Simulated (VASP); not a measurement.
# Cr (Im-3m) in VASP: notebook

The runs below take Cr through single point, with PBE.

Program: VASP 6.6.1. These are calculated values, not measurements. Logs are shortened: lines on timing, memory, paths and dates and some standing lists are left out, and cuts for length are marked.

## 1. The cell of the first run

The structure is cubic, space group Im-3m (No. 229). Conventional cell: a = 2.850 Å, b = 2.850 Å, c = 2.850 Å, α = 90.00°, β = 90.00°, γ = 90.00°. Cr (site symmetry m-3m) has 14 Cr at 2.47 to 2.85 Å within 3.3 Å.

## 2. Single point, PBE

The input, INCAR:

```
PREC = Accurate ; ENCUT = 500
EDIFF = 1E-6 ; ISMEAR = -1
SIGMA = 0.1 ; LREAL = F
LASPH = T ; NELM = 120
ALGO = Normal ; ISIF = 2
LWAVE = F ; LCHARG = F
GGA = PE ; NBANDS = 19
GGA_COMPAT = F
```

The input, KPOINTS:

```
regular mesh
0
Gamma
  4 8 8
```

The input, POSCAR:

```
Cr
1.0
   -2.8500000000      2.8500000000      2.8500000000
    0.0000000000      0.0000000000      2.8500000000
    0.0000000000      2.8500000000      0.0000000000
Cr
2
Direct
    0.0000000000      0.0000000000      0.0000000000
    0.5000000000      0.0000000000      0.0000000000
```

Potentials or basis: VASP PAW PBE potentials, release 64 (Cr_pv).

Started as:

```sh
$ cat potpaw_PBE.64/Cr_pv/POTCAR > POTCAR
$ mpirun -np 1 vasp_std > vasp.out
```

OUTCAR:

```text
PREC = Accurate
   ENCUT = 500
   EDIFF = 1E-6
   ISMEAR = -1
   LREAL = F
   LASPH = T
   NELM = 120
   ISIF = 2
   GGA = PE

 ion  position               nearest neighbor table
   1  0.000  0.000  0.000-   2 2.47   2 2.47   2 2.47   2 2.47   2 2.47   2 2.47   2 2.47   2 2.47

   2  0.500  0.000  0.000-   1 2.47   1 2.47   1 2.47   1 2.47   1 2.47   1 2.47   1 2.47   1 2.47

  LATTYP: Found a simple cubic cell.
 ALAT       =     2.8500000000

  Lattice vectors:

 A1 = (  -2.8500000000,   0.0000000000,   0.0000000000)
 A2 = (   0.0000000000,   0.0000000000,   2.8500000000)
 A3 = (   0.0000000000,   2.8500000000,   0.0000000000)

Analysis of symmetry for initial positions (statically):
=====================================================================
 Subroutine PRICEL returns following result:

  LATTYP: Found a body centered cubic cell.
 ALAT       =     2.8500000000

  Lattice vectors:

 A1 = (  -1.4250000000,  -1.4250000000,   1.4250000000)
 A2 = (   1.4250000000,   1.4250000000,   1.4250000000)
 A3 = (  -1.4250000000,   1.4250000000,  -1.4250000000)

   2 primitive cells build up your supercell.

 Routine SETGRP: Setting up the symmetry group for a
 simple cubic supercell.

 Subroutine GETGRP returns: Found 48 space group operations
 (whereof 48 operations were pure point group operations)
 out of a pool of 48 trial point group operations.

The static configuration has the point symmetry O_h .

Analysis of symmetry for dynamics (positions and initial velocities):
=====================================================================
 Subroutine PRICEL returns following result:

  LATTYP: Found a body centered cubic cell.
 ALAT       =     2.8500000000

  Lattice vectors:

 A1 = (  -1.4250000000,  -1.4250000000,   1.4250000000)
 A2 = (   1.4250000000,   1.4250000000,   1.4250000000)
 A3 = (  -1.4250000000,   1.4250000000,  -1.4250000000)

   2 primitive cells build up your supercell.

 Routine SETGRP: Setting up the symmetry group for a
 simple cubic supercell.
[... 82 lines left out ...]
   dimension x,y,z NGX =    36 NGY =   24 NGZ =   24
   dimension x,y,z NGXF=    72 NGYF=   48 NGZF=   48
   ions per type =               2
   NGX,Y,Z   is equivalent  to a cutoff of  12.12, 14.00, 14.00 a.u.
   NGXF,Y,Z  is equivalent  to a cutoff of  24.25, 28.00, 28.00 a.u.
 SYSTEM =  unknown system
   PREC   = accura    normal or accurate (medium, high low for compatibility)
   ISTART =      0    job   : 0-new  1-cont  2-samecut
   ICHARG =      2    charge: 1-file 2-atom 10-const
   ISPIN  =      1    spin polarized calculation?
   LNONCOLLINEAR =      F non collinear calculations
   LSORBIT =      F    spin-orbit coupling
   LASPH  =      T    aspherical Exc in radial PAW
   ENCUT  =  500.0 eV  36.75 Ry    6.06 a.u.   9.00  5.20  5.20*2*pi/ulx,y,z
   NELM   =    120;   NELMIN=  2; NELMDL= -5     # of ELM steps
   EDIFF  = 0.1E-05   stopping-criterion for ELM
   LREAL  =      F    real-space projection
   EDIFFG = 0.1E-04   stopping-criterion for IOM
   NSW    =      0    number of steps for IOM
   IBRION =     -1    ionic relax: 0-MD 1-quasi-New 2-CG
   NFREE  =      0    steps in history (QN), initial steepest desc. (CG)
   ISIF   =      2    stress and relaxation
   ISYM   =      2    0-nonsym 1-usesym 2-fastsym
   POTIM  = 0.5000    time-step for ionic-motion
   TEBEG  =    0.0;   TEEND  =   0.0 temperature during run
   PSTRESS=    0.0 pullay stress
   NELECT =      24.0000    total number of electrons
   NUPDOWN=      -1.0000    fix difference up-down
   EMIN   =  10.00;   EMAX   =-10.00  energy-range for DOS
   EFERMI =   0.00;   METHOD = LEGACY
   ISMEAR =    -1;   SIGMA  =   0.10  broadening in eV -4-tet -1-fermi 0-gaus
   EFERMI_NEDOS =   21; number of points for ismear=-14 and -15
   IALGO  =     38    algorithm
   IMIX   =      4    mixing-type and parameters
     AMIX     =   0.40;   BMIX     =  1.00
     AMIX_MAG =   1.60;   BMIX_MAG =  1.00
  volume/ion in A,a.u.               =      11.57        78.11
  Fermi-wavevector in a.u.,A,eV,Ry     =   1.656916  3.131116 37.353017  2.745369
  Thomas-Fermi vector in A             =   2.744758
   LORBIT       =      0    0 simple, 1 ext, 2 COOP (PROOUT), +10 PAW based schemes
   GGA     = PE    functional components
   LHFCALC =     F    Hartree Fock is set to
   AEXX    =    0.0000 exact exchange contribution
   IVDW    =     0    specifies the selected vdW correction
   LEPSILON=     F    determine dielectric tensor
   LRPA    =     F    only Hartree local field effects (RPA)
 non-spin polarized calculation
  energy-cutoff  :      500.00
  volume of cell :       23.15
 maximum number of plane-waves:       624
   NGX = 19   NGY = 11   NGZ = 11

 number of electron      23.9999993 magnetization

 Free energy of the ion-electron system (eV)
  ---------------------------------------------------
  ext. energy  EPLUGINS =         0.00000000
  ---------------------------------------------------
  free energy    TOTEN  =       -19.04100161 eV

  energy without entropy =      -18.99952295  energy(sigma->0) =      -19.02026228

 E-fermi :  10.8026     XC(G=0): -13.6649

 val. band max:       10.6049750379   @ k =   0.0000   0.3750   0.0000
 cond. band min:      10.9369948451   @ k =   0.5000   0.1250   0.0000
 fundamental gap:      0.3320198072
 Fermi energy:        10.8026298294

 k-point     1 :       0.0000    0.0000    0.0000
  band No.  band energies     occupation
      1     -32.4344      2.00000
      2     -32.4344      2.00000
      3     -32.4344      2.00000
      4     -31.8104      2.00000
      5     -31.8104      2.00000
      6     -31.8104      2.00000
[... 395 lines left out ...]
      6     -32.2596      2.00000
[... 11 lines left out ...]
     18      18.0060      0.00000
     19      21.1816      0.00000

------------------------ aborting loop because EDIFF is reached ----------------------------------------

  FORCE on cell =-STRESS in cart. coord.  units (eV):
  Direction    XX          YY          ZZ          XY          YZ          ZX
  --------------------------------------------------------------------------------------
  -------------------------------------------------------------------------------------
  Total       -0.0715357     -0.0715357     -0.0715357      0.0000000      0.0000000     -0.0000000
  in kB       -4.9510662     -4.9510662     -4.9510662      0.0000000      0.0000000     -0.0000000
  external PRESSURE =      -4.9510662 kB  Pullay stress =       0.0000000 kB

 VOLUME and BASIS-vectors are now :
 -----------------------------------------------------------------------------
  energy-cutoff  :      500.00
  volume of cell :       23.15
      direct lattice vectors                 reciprocal lattice vectors
    -2.850000000  2.850000000  2.850000000    -0.350877193  0.000000000  0.000000000
     0.000000000  0.000000000  2.850000000     0.350877193  0.000000000  0.350877193
     0.000000000  2.850000000  0.000000000     0.350877193  0.350877193  0.000000000

 POSITION                                       TOTAL-FORCE (eV/Angst)
 -----------------------------------------------------------------------------------
      0.00000      0.00000      0.00000         0.000000     -0.000000      0.000000
     -1.42500      1.42500      1.42500        -0.000000      0.000000     -0.000000
 -----------------------------------------------------------------------------------
    total drift:                               -0.000000     -0.000000      0.000000

  FREE ENERGIE OF THE ION-ELECTRON SYSTEM (eV)
  ---------------------------------------------------
  free  energy   TOTEN  =       -19.0410016065 eV

  energy  without entropy=      -18.9995229550  energy(sigma->0) =      -19.02026228
```

It took 13 s on 1 thread of AMD EPYC 7R43 (Zen 3), shared host; peak memory 0.11 GiB.

Results:

```yaml
Free_energy: -19.0410 eV
Pressure: -0.5 GPa
Band_gap_on_the_k_mesh: zero (band 12 reaches 12.05 eV, above the bottom of band 13 at 10.52 eV)
```

Caveat: the k points lie up to 0.55 Å⁻¹ apart; the run has no spin polarisation. Spin polarisation is off, so any magnetic state and its effect on volume and gap are missing.

## 3. Single point, PBE

The input, INCAR:

```
SYSTEM = Cr
PREC     = Accurate       ! precision mode
ENCUT    = 500            ! plane-wave cutoff, eV
EDIFF    = 1E-6           ! SCF threshold, eV
ISMEAR   = -1             ! smearing method
SIGMA    = 0.1            ! smearing width, eV
LREAL    = .FALSE.        ! projectors in reciprocal space
LASPH    = .TRUE.         ! aspherical terms in the spheres
NELM     = 120            ! most SCF steps
ALGO     = Normal         ! electronic algorithm
ISIF     = 2              ! what is computed and relaxed
LWAVE    = .FALSE.        ! write WAVECAR
LCHARG   = .TRUE.         ! write CHGCAR
GGA      = PE             ! functional
LELF     = .TRUE.         ! ELF
LVHAR    = .TRUE.       
NBANDS   = 19             ! bands
GGA_COMPAT= .FALSE.
```

The input, KPOINTS:

```
regular mesh
0
G
  4 8 8
  0 0 0
```

POSCAR is that of step 2.

Potentials or basis: VASP PAW PBE potentials, release 64 (Cr_pv).

Started as:

```sh
$ cat potpaw_PBE.64/Cr_pv/POTCAR > POTCAR
$ mpirun -np 1 vasp_std > vasp.out
```

OUTCAR:

```text
SYSTEM = Cr
   PREC = Accurate
   ENCUT = 500
   EDIFF = 1E-6
   ISMEAR = -1
   LREAL = .FALSE.
   LASPH = .TRUE.
   NELM = 120
   ISIF = 2
   GGA = PE

 ion  position               nearest neighbor table
   1  0.000  0.000  0.000-   2 2.47   2 2.47   2 2.47   2 2.47   2 2.47   2 2.47   2 2.47   2 2.47

   2  0.500  0.000  0.000-   1 2.47   1 2.47   1 2.47   1 2.47   1 2.47   1 2.47   1 2.47   1 2.47

  LATTYP: Found a simple cubic cell.
 ALAT       =     2.8500000000

[... 615 lines left out ...]

------------------------ aborting loop because EDIFF is reached ----------------------------------------

  FORCE on cell =-STRESS in cart. coord.  units (eV):
  Direction    XX          YY          ZZ          XY          YZ          ZX
  --------------------------------------------------------------------------------------
  -------------------------------------------------------------------------------------
  Total       -0.0715357     -0.0715357     -0.0715357      0.0000000      0.0000000     -0.0000000
  in kB       -4.9510662     -4.9510662     -4.9510662      0.0000000      0.0000000     -0.0000000
  external PRESSURE =      -4.9510662 kB  Pullay stress =       0.0000000 kB

 VOLUME and BASIS-vectors are now :
 -----------------------------------------------------------------------------
  energy-cutoff  :      500.00
  volume of cell :       23.15
      direct lattice vectors                 reciprocal lattice vectors
    -2.850000000  2.850000000  2.850000000    -0.350877193  0.000000000  0.000000000
     0.000000000  0.000000000  2.850000000     0.350877193  0.000000000  0.350877193
     0.000000000  2.850000000  0.000000000     0.350877193  0.350877193  0.000000000

 POSITION                                       TOTAL-FORCE (eV/Angst)
 -----------------------------------------------------------------------------------
      0.00000      0.00000      0.00000         0.000000     -0.000000      0.000000
     -1.42500      1.42500      1.42500        -0.000000      0.000000     -0.000000
 -----------------------------------------------------------------------------------
    total drift:                               -0.000000     -0.000000      0.000000

  FREE ENERGIE OF THE ION-ELECTRON SYSTEM (eV)
  ---------------------------------------------------
  free  energy   TOTEN  =       -19.0410016065 eV

  energy  without entropy=      -18.9995229550  energy(sigma->0) =      -19.02026228
```

OSZICAR:

```text
N       E                     dE             d eps       ncg     rms          rms(c)
DAV:   1     0.239191375236E+03    0.23919E+03   -0.13518E+04   722   0.153E+03
DAV:   2    -0.142911442684E+02   -0.25348E+03   -0.24714E+03   731   0.435E+02
DAV:   3    -0.222622886364E+02   -0.79711E+01   -0.78850E+01   752   0.933E+01
DAV:   4    -0.223768475683E+02   -0.11456E+00   -0.11425E+00   948   0.102E+01
DAV:   5    -0.223793159833E+02   -0.24684E-02   -0.24682E-02   814   0.130E+00    0.182E+01
DAV:   6    -0.190769130471E+02    0.33024E+01   -0.14864E+01   743   0.446E+01    0.273E+00
DAV:   7    -0.190607966545E+02    0.16116E-01   -0.27261E-01   796   0.426E+00    0.159E+00
DAV:   8    -0.190410760172E+02    0.19721E-01   -0.14333E-02   995   0.146E+00    0.171E-01
DAV:   9    -0.190410573727E+02    0.18645E-04   -0.13322E-03   838   0.368E-01    0.865E-02
DAV:  10    -0.190410012017E+02    0.56171E-04   -0.59243E-05   798   0.728E-02    0.184E-02
DAV:  11    -0.190410016065E+02   -0.40484E-06   -0.17952E-06   682   0.126E-02
   1 F= -.19041002E+02 E0= -.19020262E+02  d E =-.414787E-01
```

stdout:

```text
POSCAR found type information on POSCAR Cr
 POSCAR found :  1 types and       2 ions
 scaLAPACK will be used
 LDA part: xc-table for (Slater+PW92), standard interpolation
 POSCAR, INCAR and KPOINTS ok, starting setup
 FFT: planning ... GRIDC
 FFT: planning ... GRID_SOFT
 FFT: planning ... GRID
 WAVECAR not read
 entering main loop
```

It took 17 s on 1 thread of AMD EPYC 7R43 (Zen 3), shared host; peak memory 0.11 GiB.

What came out:

```
Free energy            : -19.0410 eV
Pressure               : -0.5 GPa
Band gap on the k mesh : zero (band 12 reaches 12.05 eV, above the bottom of band 13 at 10.52 eV)
```

Caveat: the k points lie up to 0.55 Å⁻¹ apart; the run has no spin polarisation. Spin polarisation is off, so any magnetic state and its effect on volume and gap are missing.
